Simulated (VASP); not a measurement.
# Au in VASP: single point with PBE

Aim: the single point of Au with PBE.

Everything below comes from runs of VASP 6.6.1. Logs are shortened: lines on timing, memory, paths and dates and some standing lists are left out, and cuts for length are marked.

## (1) The cell of the first run

The cell holds a slab with vacuum, 7 atoms: a = 2.884 Å, b = 2.884 Å, c = 29.127 Å, α = 90.00°, β = 90.00°, γ = 60.00°.

## (2) Single point, PBE

Contents of INCAR:

```
SYSTEM = Au
ALGO = Normal
DIPOL = 0.5 0.5 0.500
EDIFF = 1E-6
ENCUT = 400
GGA = PE
GGA_COMPAT = .False.
IDIPOL = 3
ISIF = 2
ISMEAR = 0
LASPH = .True.
LCHARG = .False.
LDIPOL = .True.
LREAL = .False.
LWAVE = .False.
NBANDS = 48
NELM = 120
NELMDL = -8
PREC = Accurate
SIGMA = 0.1
```

Contents of KPOINTS:

```
k-points
0
Gamma
  16 16 1
  0 0 0
```

Contents of POSCAR:

```
Au
1.0
    2.8835814537      0.0000000000      0.0000000000
    1.4417907268      2.4972547928      0.0000000000
    0.0000000000      0.0000000000     29.1266063865
Au
7
Direct
    0.0000000000      0.0000000000      0.2450517068
    0.3333333333      0.3333333333      0.3311696873
    0.6666666667      0.6666666667      0.4155241132
    0.0000000000      0.0000000000      0.4999999999
    0.3333333333      0.3333333333      0.5844758862
    0.6666666667      0.6666666667      0.6688303127
    0.0000000000      0.0000000000      0.7549482940
```

Potentials or basis: VASP PAW PBE potentials, release 64 (Au).

Command:

```
$ cat potpaw_PBE.64/Au/POTCAR > POTCAR
$ mpirun -np 1 vasp_std > vasp.out
```

OUTCAR:

```text
SYSTEM = Au
   EDIFF = 1E-6
   ENCUT = 400
   GGA = PE
   ISIF = 2
   ISMEAR = 0
   LASPH = .True.
   LREAL = .False.
   NELM = 120
   NELMDL = -8
   PREC = Accurate

 ion  position               nearest neighbor table
   1  0.000  0.000  0.245-   2 3.01   2 3.01   2 3.01
   2  0.333  0.333  0.331-   3 2.97   3 2.97   3 2.97   1 3.01   1 3.01   1 3.01
   3  0.667  0.667  0.416-   2 2.97   2 2.97   2 2.97   4 2.97   4 2.97   4 2.97
   4  0.000  0.000  0.500-   5 2.97   5 2.97   5 2.97   3 2.97   3 2.97   3 2.97
   5  0.333  0.333  0.584-   6 2.97   6 2.97   6 2.97   4 2.97   4 2.97   4 2.97
   6  0.667  0.667  0.669-   5 2.97   5 2.97   5 2.97   7 3.01   7 3.01   7 3.01
   7  0.000  0.000  0.755-   6 3.01   6 3.01   6 3.01

  LATTYP: Found a hexagonal cell.
 ALAT       =     2.8835814537
 C/A-ratio  =    10.1008439867

  Lattice vectors:

 A1 = (  -1.4417907268,  -2.4972547928,   0.0000000000)
 A2 = (   2.8835814537,   0.0000000000,   0.0000000000)
 A3 = (   0.0000000000,   0.0000000000,  29.1266063865)

Analysis of symmetry for initial positions (statically):
=====================================================================
 Subroutine PRICEL returns:
 Original cell was already a primitive cell.

 Routine SETGRP: Setting up the symmetry group for a
 hexagonal supercell.

 Subroutine GETGRP returns: Found 12 space group operations
 (whereof 12 operations were pure point group operations)
 out of a pool of 24 trial point group operations.

The static configuration has the point symmetry D_3d.

Analysis of symmetry for dynamics (positions and initial velocities):
=====================================================================
 Subroutine PRICEL returns:
 Original cell was already a primitive cell.

 Routine SETGRP: Setting up the symmetry group for a
 hexagonal supercell.

 Subroutine GETGRP returns: Found 12 space group operations
 (whereof 12 operations were pure point group operations)
 out of a pool of 24 trial point group operations.

The dynamic configuration has the point symmetry D_3d.

 Subroutine INISYM returns: Found 12 space group operations
 (whereof 12 operations are pure point group operations),
 and found     1 'primitive' translations

----------------------------------------------------------------------------------------

                                     Primitive cell

  volume of cell :     209.7418

  direct lattice vectors                    reciprocal lattice vectors
     2.883581454  0.000000000  0.000000000     0.346790967 -0.200219858  0.000000000
     1.441790727  2.497254793  0.000000000     0.000000000  0.400439716  0.000000000
     0.000000000  0.000000000 29.126606387     0.000000000  0.000000000  0.034332870

  length of vectors
     2.883581454  2.883581454 29.126606387     0.400439716  0.400439716  0.034332870

  position of ions in fractional coordinates (direct lattice)
     0.000000000  0.000000000  0.245051707
     0.333333333  0.333333333  0.331169687
     0.666666667  0.666666667  0.415524113
     0.000000000  0.000000000  0.500000000
     0.333333333  0.333333333  0.584475886
     0.666666667  0.666666667  0.668830313
     0.000000000  0.000000000  0.754948294

  ion indices of the primitive-cell ions
   primitive index   ion index
                 1           1
                 2           2
                 3           3
                 4           4
                 5           5
                 6           6
                 7           7

----------------------------------------------------------------------------------------

 KPOINTS: k-points

Automatic generation of k-mesh.
 Grid dimensions read from file:
 generate k-points for:   16   16    1

 Generating k-lattice:

  Cartesian coordinates                     Fractional coordinates (reciprocal lattice)
     0.021674435 -0.012513741  0.000000000     0.062500000 -0.000000000  0.000000000
     0.000000000  0.025027482  0.000000000     0.000000000  0.062500000  0.000000000
     0.000000000  0.000000000  0.034332870     0.000000000  0.000000000  1.000000000

  Length of vectors
     0.025027482  0.025027482  0.034332870

  Shift w.r.t. Gamma in fractional coordinates (k-lattice)
     0.000000000  0.000000000  0.000000000

 Subroutine IBZKPT returns following result:
 ===========================================

 Found     30 irreducible k-points:

 Following reciprocal coordinates:
            Coordinates               Weight
  0.000000  0.000000  0.000000      1.000000
  0.062500  0.000000  0.000000      6.000000
  0.125000  0.000000  0.000000      6.000000
  0.187500  0.000000  0.000000      6.000000
  0.250000  0.000000  0.000000      6.000000
  0.312500  0.000000  0.000000      6.000000
[... 16 lines left out ...]
  0.375000  0.187500  0.000000      6.000000
  0.437500  0.187500  0.000000     12.000000
 [... further k-points ...]
   k-points           NKPTS =     30   k-points in BZ     NKDIM =     30   number of bands    NBANDS=     48
   number of dos      NEDOS =    301   number of ions     NIONS =      7
   total plane-waves  NPLWV =  76800
   dimension x,y,z NGX =    20 NGY =   20 NGZ =  192
   dimension x,y,z NGXF=    40 NGYF=   40 NGZF=  384
   ions per type =               7
   NGX,Y,Z   is equivalent  to a cutoff of  11.53, 11.53, 10.96 a.u.
   NGXF,Y,Z  is equivalent  to a cutoff of  23.06, 23.06, 21.92 a.u.
 SYSTEM =  Au
   PREC   = accura    normal or accurate (medium, high low for compatibility)
   ISTART =      0    job   : 0-new  1-cont  2-samecut
   ICHARG =      2    charge: 1-file 2-atom 10-const
   ISPIN  =      1    spin polarized calculation?
   LNONCOLLINEAR =      F non collinear calculations
   LSORBIT =      F    spin-orbit coupling
   LASPH  =      T    aspherical Exc in radial PAW
   ENCUT  =  400.0 eV  29.40 Ry    5.42 a.u.   4.70  4.70 47.50*2*pi/ulx,y,z
   NELM   =    120;   NELMIN=  2; NELMDL= -8     # of ELM steps
   EDIFF  = 0.1E-05   stopping-criterion for ELM
   LREAL  =      F    real-space projection
[... 7 lines left out ...]
   TEBEG  =    0.0;   TEEND  =   0.0 temperature during run
   PSTRESS=    0.0 pullay stress
   NELECT =      77.0000    total number of electrons
   NUPDOWN=      -1.0000    fix difference up-down
   EMIN   =  10.00;   EMAX   =-10.00  energy-range for DOS
   EFERMI =   0.00;   METHOD = LEGACY
   ISMEAR =     0;   SIGMA  =   0.10  broadening in eV -4-tet -1-fermi 0-gaus
   EFERMI_NEDOS =   21; number of points for ismear=-14 and -15
   IALGO  =     38    algorithm
   IMIX   =      4    mixing-type and parameters
     AMIX     =   0.40;   BMIX     =  1.00
     AMIX_MAG =   1.60;   BMIX_MAG =  1.00
  volume/ion in A,a.u.               =      29.96       202.20
  Fermi-wavevector in a.u.,A,eV,Ry     =   1.172223  2.215179 18.695844  1.374106
  Thomas-Fermi vector in A             =   2.308654
   LORBIT       =      0    0 simple, 1 ext, 2 COOP (PROOUT), +10 PAW based schemes
   GGA     = PE    functional components
   LHFCALC =     F    Hartree Fock is set to
   AEXX    =    0.0000 exact exchange contribution
   IVDW    =     0    specifies the selected vdW correction
   LEPSILON=     F    determine dielectric tensor
   LRPA    =     F    only Hartree local field effects (RPA)
 non-spin polarized calculation
 Gauss-broadening in eV      SIGMA  =   0.10
  energy-cutoff  :      400.00
  volume of cell :      209.74
 maximum number of plane-waves:      3863
   NGX =  9   NGY =  9   NGZ = 95

 number of electron      77.0000005 magnetization

 dipolmoment           0.000000      0.000000      0.000000 electrons x Angstroem

 Free energy of the ion-electron system (eV)
  ---------------------------------------------------
  ext. energy  EPLUGINS =         0.00000000
  ---------------------------------------------------
  free energy    TOTEN  =       -21.92971201 eV

  energy without entropy =      -21.91701247  energy(sigma->0) =      -21.92336224

 E-fermi :   3.0104     XC(G=0):  -7.9197

 val. band max:        2.9950527900   @ k =   0.5000   0.2500   0.0000
 cond. band min:       3.0150812817   @ k =   0.1250   0.0625   0.0000
 fundamental gap:      0.0200284916
 Fermi energy:         3.0103563277

 k-point     1 :       0.0000    0.0000    0.0000
  band No.  band energies     occupation
      1      -6.2454      2.00000
      2      -5.7930      2.00000
      3      -5.1525      2.00000
      4      -4.5381      2.00000
      5      -4.1482      2.00000
      6      -3.9063      2.00000
[... 40 lines left out ...]
     47       9.2679      0.00000
     48       9.5186      0.00000

 k-point     2 :       0.0625    0.0000    0.0000
  band No.  band energies     occupation
      1      -6.1237      2.00000
      2      -5.6727      2.00000
      3      -5.0330      2.00000
      4      -4.4185      2.00000
      5      -4.0352      2.00000
      6      -3.7932      2.00000
[... 40 lines left out ...]
     47       9.3576      0.00000
     48       9.6066      0.00000

 k-point     3 :       0.1250    0.0000    0.0000
  band No.  band energies     occupation
      1      -5.7696      2.00000
      2      -5.3253      2.00000
      3      -4.6918      2.00000
      4      -4.0810      2.00000
      5      -3.7210      2.00000
      6      -3.4755      2.00000
[... 40 lines left out ...]
     47       9.6260      0.00000
     48       9.8702      0.00000

 k-point     4 :       0.1875    0.0000    0.0000
  band No.  band energies     occupation
      1      -5.2223      2.00000
      2      -4.8004      2.00000
      3      -4.1982      2.00000
      4      -3.6192      2.00000
      5      -3.3090      2.00000
      6      -3.0524      2.00000
[... 958 lines left out ...]
     47       8.3451      0.00000
     48       8.8907      0.00000

 k-point    23 :       0.3750    0.1875    0.0000
  band No.  band energies     occupation
      1      -3.6259      2.00000
      2      -3.4103      2.00000
      3      -3.1004      2.00000
      4      -2.7598      2.00000
      5      -2.4859      2.00000
      6      -2.4675      2.00000
[... 40 lines left out ...]
     47      11.2739      0.00000
     48      11.3710      0.00000

 k-point    24 :       0.4375    0.1875    0.0000
  band No.  band energies     occupation
      1      -3.2077      2.00000
      2      -3.0392      2.00000
      3      -2.9631      2.00000
      4      -2.7637      2.00000
      5      -2.6127      2.00000
      6      -2.5187      2.00000
[... 40 lines left out ...]
     47      10.2549      0.00000
     48      10.5647      0.00000

 [... further k-points ...]

------------------------ aborting loop because EDIFF is reached ----------------------------------------

 vacuum level on the upper side and lower side of the slab       (xc-potential included)        -0.007        -0.007

  FORCE on cell =-STRESS in cart. coord.  units (eV):
  Direction    XX          YY          ZZ          XY          YZ          ZX
  --------------------------------------------------------------------------------------
  -------------------------------------------------------------------------------------
  Total       -0.4759472     -0.4759472     -0.1564067      0.0000000      0.0000000     -0.0000000
  in kB       -3.6356695     -3.6356695     -1.1947604      0.0000000      0.0000000     -0.0000000
  external PRESSURE =      -2.8220332 kB  Pullay stress =       0.0000000 kB

 VOLUME and BASIS-vectors are now :
 -----------------------------------------------------------------------------
  energy-cutoff  :      400.00
  volume of cell :      209.74
      direct lattice vectors                 reciprocal lattice vectors
     2.883581454  0.000000000  0.000000000     0.346790967 -0.200219858  0.000000000
     1.441790727  2.497254793  0.000000000     0.000000000  0.400439716  0.000000000
     0.000000000  0.000000000 29.126606387     0.000000000  0.000000000  0.034332870

 POSITION                                       TOTAL-FORCE (eV/Angst)
 -----------------------------------------------------------------------------------
      0.00000      0.00000      7.13752        -0.000000     -0.000000      0.004722
      1.44179      0.83242      9.64585        -0.000000     -0.000000     -0.001434
      2.88358      1.66484     12.10281         0.000000     -0.000000      0.005496
      0.00000      0.00000     14.56330         0.000000     -0.000000      0.000000
      1.44179      0.83242     17.02380        -0.000000     -0.000000     -0.005496
      2.88358      1.66484     19.48076         0.000000     -0.000000      0.001434
      0.00000      0.00000     21.98908        -0.000000      0.000000     -0.004722
 -----------------------------------------------------------------------------------
    total drift:                               -0.000000     -0.000000     -0.000002

  FREE ENERGIE OF THE ION-ELECTRON SYSTEM (eV)
  ---------------------------------------------------
  free  energy   TOTEN  =       -21.9297120086 eV

  energy  without entropy=      -21.9170124652  energy(sigma->0) =      -21.92336224

 vacuum level on the upper side and lower side of the slab         8.281         8.281
```

Run time: 4.6 min. Hardware: 1 thread of Intel Xeon (Emerald Rapids), shared host; peak memory 0.34 GiB.

Results:

| Quantity | Value |
| --- | --- |
| Free energy | -21.9297 eV |
| Largest force | 0.005 eV/Å |
| Band gap on the k mesh | zero (an odd number of electrons rules out a gap without spin polarisation) |

Forces on the atoms (eV/Å):
```
Au   0.000  0.000  0.005
Au   0.000  0.000 -0.001
Au   0.000  0.000  0.005
Au   0.000  0.000  0.000
Au   0.000  0.000 -0.005
Au   0.000  0.000  0.001
Au   0.000  0.000 -0.005
```

Caveat: spin-orbit coupling is left out, which moves the levels of the heavy elements.

The gap in the log of VASP goes by the Fermi energy; the results here count the filled bands.